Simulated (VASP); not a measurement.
# SnSe2 in VASP: further runs

SnSe2 is run at these levels: PBE+D3(BJ); tasks: single point.

Everything below comes from runs of VASP 6.6.1. Logs are shortened: lines on timing, memory, paths and dates and some standing lists are left out, and cuts for length are marked.

## 1. The cell of the first run

The cell holds a slab with vacuum, 3 atoms: a = 3.750 Å, b = 3.750 Å, c = 32.000 Å, α = 90.00°, β = 90.00°, γ = 120.00°.

## 2. Single point, PBE+D3(BJ)

INCAR

```
PREC = Accurate
ENCUT = 400
EDIFF = 1E-6
ISMEAR = 0
SIGMA = 0.1
LREAL = F
LASPH = T
NELM = 120
ALGO = Normal
ISIF = 2
LWAVE = F
LCHARG = F
LDIPOL = T
IDIPOL = 3
DIPOL = 0.5 0.5 0.500
GGA = PE
IVDW = 12
NBANDS = 20
GGA_COMPAT = F
NELMDL = -8
```

KPOINTS

```
Automatic mesh
0
Gamma
  6 6 1
```

POSCAR

```
SnSe2
1.0
    3.7496683238      0.0000000000      0.0000000000
   -1.8748341619      3.2473080242      0.0000000000
    0.0000000000      0.0000000000     32.0000000000
Sn Se
1 2
Direct
    0.0000000000      0.0000000000      0.5000000000
    0.3333333333      0.6666666667      0.5540790623
    0.3333333333      0.6666666667      0.4459209377
```

Potentials or basis: VASP PAW PBE potentials, release 64 (Sn_d, Se).

Run with:

```console
cat potpaw_PBE.64/Sn_d/POTCAR potpaw_PBE.64/Se/POTCAR > POTCAR
mpirun -np 1 vasp_std > vasp.out
```

OUTCAR:

```text
PREC = Accurate
   ENCUT = 400
   EDIFF = 1E-6
   ISMEAR = 0
   LREAL = F
   LASPH = T
   NELM = 120
   ISIF = 2
   GGA = PE
   IVDW = 12
   NELMDL = -8
 IVDW          = 12

 ion  position               nearest neighbor table
   1  0.000  0.000  0.500-   2 2.77   3 2.77   2 2.77   3 2.77   2 2.77   3 2.77
   2  0.333  0.667  0.554-   1 2.77   1 2.77   1 2.77
   3  0.333  0.667  0.446-   1 2.77   1 2.77   1 2.77

  LATTYP: Found a hexagonal cell.
 ALAT       =     3.7496683238
 C/A-ratio  =     8.5340881477

  Lattice vectors:

 A1 = (   3.7496683238,   0.0000000000,   0.0000000000)
 A2 = (  -1.8748341619,   3.2473080242,   0.0000000000)
 A3 = (   0.0000000000,   0.0000000000,  32.0000000000)

Analysis of symmetry for initial positions (statically):
=====================================================================
 Subroutine PRICEL returns:
 Original cell was already a primitive cell.

 Routine SETGRP: Setting up the symmetry group for a
 hexagonal supercell.

 Subroutine GETGRP returns: Found 12 space group operations
 (whereof 12 operations were pure point group operations)
 out of a pool of 24 trial point group operations.

The static configuration has the point symmetry D_3h.

Analysis of symmetry for dynamics (positions and initial velocities):
=====================================================================
 Subroutine PRICEL returns:
 Original cell was already a primitive cell.

 Routine SETGRP: Setting up the symmetry group for a
 hexagonal supercell.

 Subroutine GETGRP returns: Found 12 space group operations
 (whereof 12 operations were pure point group operations)
 out of a pool of 24 trial point group operations.

The dynamic configuration has the point symmetry D_3h.

 Subroutine INISYM returns: Found 12 space group operations
 (whereof 12 operations are pure point group operations),
 and found     1 'primitive' translations

----------------------------------------------------------------------------------------

                                     Primitive cell

  volume of cell :     389.6425

  direct lattice vectors                    reciprocal lattice vectors
     3.749668324  0.000000000  0.000000000     0.266690255  0.153973690  0.000000000
    -1.874834162  3.247308024  0.000000000     0.000000000  0.307947381  0.000000000
     0.000000000  0.000000000 32.000000000     0.000000000  0.000000000  0.031250000

  length of vectors
     3.749668324  3.749668324 32.000000000     0.307947381  0.307947381  0.031250000

  position of ions in fractional coordinates (direct lattice)
     0.000000000  0.000000000  0.500000000
     0.333333333  0.666666667  0.554079062
     0.333333333  0.666666667  0.445920938

  ion indices of the primitive-cell ions
   primitive index   ion index
                 1           1
                 2           2
                 3           3

----------------------------------------------------------------------------------------

 KPOINTS: Automatic mesh

Automatic generation of k-mesh.
 Grid dimensions read from file:
 generate k-points for:    6    6    1

 Generating k-lattice:

  Cartesian coordinates                     Fractional coordinates (reciprocal lattice)
     0.044448376  0.025662282  0.000000000     0.166666667  0.000000000  0.000000000
     0.000000000  0.051324563  0.000000000     0.000000000  0.166666667  0.000000000
     0.000000000  0.000000000  0.031250000     0.000000000  0.000000000  1.000000000

  Length of vectors
     0.051324563  0.051324563  0.031250000

  Shift w.r.t. Gamma in fractional coordinates (k-lattice)
     0.000000000  0.000000000  0.000000000

 Subroutine IBZKPT returns following result:
 ===========================================

 Found      7 irreducible k-points:

 Following reciprocal coordinates:
            Coordinates               Weight
  0.000000  0.000000  0.000000      1.000000
  0.166667  0.000000  0.000000      6.000000
  0.333333  0.000000  0.000000      6.000000
  0.500000  0.000000  0.000000      3.000000
  0.166667  0.166667  0.000000      6.000000
  0.333333  0.166667  0.000000     12.000000
  0.333333  0.333333  0.000000      2.000000
   k-points           NKPTS =      7   k-points in BZ     NKDIM =      7   number of bands    NBANDS=     20
   number of dos      NEDOS =    301   number of ions     NIONS =      3
   total plane-waves  NPLWV = 120960
   dimension x,y,z NGX =    24 NGY =   24 NGZ =  210
   dimension x,y,z NGXF=    48 NGYF=   48 NGZF=  420
   ions per type =               1   2
   NGX,Y,Z   is equivalent  to a cutoff of  10.64, 10.64, 10.91 a.u.
   NGXF,Y,Z  is equivalent  to a cutoff of  21.28, 21.28, 21.82 a.u.
 SYSTEM =  unknown system
   PREC   = accura    normal or accurate (medium, high low for compatibility)
   ISTART =      0    job   : 0-new  1-cont  2-samecut
   ICHARG =      2    charge: 1-file 2-atom 10-const
   ISPIN  =      1    spin polarized calculation?
   LNONCOLLINEAR =      F non collinear calculations
   LSORBIT =      F    spin-orbit coupling
   LASPH  =      T    aspherical Exc in radial PAW
   ENCUT  =  400.0 eV  29.40 Ry    5.42 a.u.   6.11  6.11 52.18*2*pi/ulx,y,z
   NELM   =    120;   NELMIN=  2; NELMDL= -8     # of ELM steps
   EDIFF  = 0.1E-05   stopping-criterion for ELM
   LREAL  =      F    real-space projection
   EDIFFG = 0.1E-04   stopping-criterion for IOM
   NSW    =      0    number of steps for IOM
   IBRION =     -1    ionic relax: 0-MD 1-quasi-New 2-CG
   NFREE  =      0    steps in history (QN), initial steepest desc. (CG)
   ISIF   =      2    stress and relaxation
   ISYM   =      2    0-nonsym 1-usesym 2-fastsym
   POTIM  = 0.5000    time-step for ionic-motion
   TEBEG  =    0.0;   TEEND  =   0.0 temperature during run
   PSTRESS=    0.0 pullay stress
   NELECT =      26.0000    total number of electrons
   NUPDOWN=      -1.0000    fix difference up-down
   EMIN   =  10.00;   EMAX   =-10.00  energy-range for DOS
   EFERMI =   0.00;   METHOD = LEGACY
   ISMEAR =     0;   SIGMA  =   0.10  broadening in eV -4-tet -1-fermi 0-gaus
   EFERMI_NEDOS =   21; number of points for ismear=-14 and -15
   IALGO  =     38    algorithm
   IMIX   =      4    mixing-type and parameters
     AMIX     =   0.40;   BMIX     =  1.00
     AMIX_MAG =   1.60;   BMIX_MAG =  1.00
  volume/ion in A,a.u.               =     129.88       876.48
  Fermi-wavevector in a.u.,A,eV,Ry     =   0.664014  1.254804  5.999006  0.440914
  Thomas-Fermi vector in A             =   1.737571
   LORBIT       =      0    0 simple, 1 ext, 2 COOP (PROOUT), +10 PAW based schemes
   GGA     = PE    functional components
   LHFCALC =     F    Hartree Fock is set to
   AEXX    =    0.0000 exact exchange contribution
   IVDW    =    12    specifies the selected vdW correction
   LEPSILON=     F    determine dielectric tensor
   LRPA    =     F    only Hartree local field effects (RPA)
 non-spin polarized calculation
 Gauss-broadening in eV      SIGMA  =   0.10
  energy-cutoff  :      400.00
  volume of cell :      389.64
 maximum number of plane-waves:      7116
   NGX = 13   NGY = 13   NGZ =105

 dipolmoment           0.000000      0.000000      0.000000 electrons x Angstroem

 number of electron      26.0000021 magnetization

 dipolmoment           0.000000      0.000000     -0.000000 electrons x Angstroem

 Free energy of the ion-electron system (eV)
  ---------------------------------------------------
  ext. energy  EPLUGINS =         0.00000000
  ---------------------------------------------------
  free energy    TOTEN  =       -11.05250715 eV

  energy without entropy =      -11.04461087  energy(sigma->0) =      -11.04855901

 E-fermi :  -3.5742     XC(G=0):  -2.2627

 val. band max:       -3.7502670359   @ k =   0.1667   0.0000   0.0000
 cond. band min:      -3.5690617571   @ k =   0.5000   0.0000   0.0000
 fundamental gap:      0.1812052788
 Fermi energy:        -3.5742347416

 k-point     1 :       0.0000    0.0000    0.0000
  band No.  band energies     occupation
      1     -25.3339      2.00000
      2     -25.3339      2.00000
      3     -25.2508      2.00000
      4     -25.2453      2.00000
      5     -25.2453      2.00000
      6     -17.4759      2.00000
[... 12 lines left out ...]
     19       1.7946      0.00000
     20       2.0713      0.00000

 k-point     2 :       0.1667    0.0000    0.0000
  band No.  band energies     occupation
      1     -25.3379      2.00000
      2     -25.3199      2.00000
      3     -25.2579      2.00000
      4     -25.2475      2.00000
      5     -25.2427      2.00000
      6     -17.2114      2.00000
[... 12 lines left out ...]
     19       2.1201      0.00000
     20       2.4602      0.00000

 k-point     3 :       0.3333    0.0000    0.0000
  band No.  band energies     occupation
      1     -25.3474      2.00000
      2     -25.2917      2.00000
      3     -25.2826      2.00000
      4     -25.2520      2.00000
      5     -25.2253      2.00000
      6     -16.5554      2.00000
[... 12 lines left out ...]
     19       2.9541      0.00000
     20       3.6139      0.00000

 k-point     4 :       0.5000    0.0000    0.0000
  band No.  band energies     occupation
      1     -25.3527      2.00000
      2     -25.2948      2.00000
      3     -25.2775      2.00000
      4     -25.2542      2.00000
      5     -25.2163      2.00000
      6     -16.1170      2.00000
[... 12 lines left out ...]
     19       3.6095      0.00000
     20       4.6923      0.00000

 k-point     5 :       0.1667    0.1667    0.0000
  band No.  band energies     occupation
      1     -25.3390      2.00000
      2     -25.3047      2.00000
      3     -25.2746      2.00000
      4     -25.2528      2.00000
      5     -25.2298      2.00000
      6     -16.7436      2.00000
[... 12 lines left out ...]
     19       2.6616      0.00000
     20       3.2466      0.00000

 k-point     6 :       0.3333    0.1667    0.0000
  band No.  band energies     occupation
      1     -25.3393      2.00000
      2     -25.2898      2.00000
      3     -25.2895      2.00000
      4     -25.2593      2.00000
      5     -25.2181      2.00000
      6     -16.1370      2.00000
[... 12 lines left out ...]
     19       3.6508      0.00000
     20       4.6271      0.00000

 k-point     7 :       0.3333    0.3333    0.0000
  band No.  band energies     occupation
      1     -25.3215      2.00000
      2     -25.3003      2.00000
      3     -25.2888      2.00000
      4     -25.2673      2.00000
      5     -25.2165      2.00000
      6     -15.9028      2.00000
[... 12 lines left out ...]
     19       4.5942      0.00000
     20       4.8136      0.00000

------------------------ aborting loop because EDIFF is reached ----------------------------------------

 vacuum level on the upper side and lower side of the slab       (xc-potential included)        -0.006        -0.006

 Edisp (eV)   -0.76258

 E8    (eV) :    -0.3543

  FORCE on cell =-STRESS in cart. coord.  units (eV):
  Direction    XX          YY          ZZ          XY          YZ          ZX
  --------------------------------------------------------------------------------------
  -------------------------------------------------------------------------------------
  Total       0.00533     0.00533     0.02492     0.00000     0.00000     0.00000
  in kB       0.02193     0.02193     0.10248     0.00000     0.00000     0.00000
  external pressure =        0.05 kB  Pullay stress =        0.00 kB

 VOLUME and BASIS-vectors are now :
 -----------------------------------------------------------------------------
  energy-cutoff  :      400.00
  volume of cell :      389.64
      direct lattice vectors                 reciprocal lattice vectors
     3.749668324  0.000000000  0.000000000     0.266690255  0.153973690  0.000000000
    -1.874834162  3.247308024  0.000000000     0.000000000  0.307947381  0.000000000
     0.000000000  0.000000000 32.000000000     0.000000000  0.000000000  0.031250000

 POSITION                                       TOTAL-FORCE (eV/Angst)
 -----------------------------------------------------------------------------------
      0.00000      0.00000     16.00000        -0.000000      0.000000      0.000000
     -0.00000      2.16487     17.73053         0.000000      0.000000      0.014689
     -0.00000      2.16487     14.26947         0.000000      0.000000     -0.014689
 -----------------------------------------------------------------------------------
    total drift:                                0.000001     -0.000000     -0.000000

  FREE ENERGIE OF THE ION-ELECTRON SYSTEM (eV)
  ---------------------------------------------------
  free  energy   TOTEN  =       -11.8150873951 eV

  energy  without entropy=      -11.8071911160  energy(sigma->0) =      -11.81113926

 vacuum level on the upper side and lower side of the slab         2.019         2.019
```

It took 68 s on 1 thread of Intel Xeon 8481C, shared host; peak memory 0.35 GiB.

What came out:

```yaml
Free_energy: -11.8151 eV
Largest_force: 0.015 eV/Å
Band_gap_on_the_k_mesh: zero (bands 13 and 14 overlap by 0.03 eV)
Dispersion_energy_per_atom: -0.254 eV
```

Forces on the atoms (eV/Å):
```
Sn   0.000  0.000  0.000
Se   0.000  0.000  0.015
Se   0.000  0.000 -0.015
```

Caveat: spin-orbit coupling is left out, which moves the levels of the heavy elements.

(Continued in part 2 of 2.)

The gap in the log of VASP goes by the Fermi energy; the results here count the filled bands.